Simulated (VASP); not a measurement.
## Zr: single point with PBEsol+D4

Zr, a slab with vacuum:

```
Zr
1.0
     1.58916    2.75250    0.00000
    -3.17831    0.00000    0.00000
     0.00000    0.00000   25.35128
Zr
3
Direct
  0.33333 0.66667 0.27612
  0.66667 0.33333 0.37084
  0.33333 0.66667 0.47091
```

```json
{
 "Program": "VASP 6.6.1",
 "Task": "single point",
 "Functional": "PBEsol",
 "Dispersion": "D4",
 "Potentials or basis": "VASP PAW PBE potentials, release 64 (Zr_sv)",
 "Cutoff": "400 eV",
 "k mesh": "12 × 12 × 1",
 "Occupations": "methfessel-paxton, width 0.1 eV",
 "Spin": "no spin polarisation",
 "Dipole correction": "yes",
 "Further INCAR settings": "ALGO = Normal; EDIFF = 1e-06; NBANDS = 25; NELMDL = -8"
}
```

The largest force is 0.408 eV/Å and the band gap on the k mesh is zero (bands 18 and 19 overlap by 1.19 eV). The dispersion energy per atom is -0.079 eV.

Forces on the atoms (eV/Å):
```
Zr   0.000  0.000 -0.205
Zr   0.000  0.000  0.408
Zr   0.000  0.000 -0.204
```

Levels at points of the mesh, in eV from the Fermi level:
```csv
k point,band 16,band 17,band 18,band 19,band 20,band 21
"(0.00, 0.00, 0.00)",-0.05,0.07,0.91,0.91,0.97,0.99
"(0.50, 0.00, 0.00)",-1.43,-0.93,0.04,1.10,1.23,1.62
```

Wall time 2.6 min on 1 thread of Intel Xeon 8481C (shared host), peak memory 0.31 GiB.

Caveat: the PAW data sets were made with another functional, which shifts forces and pressure a little.
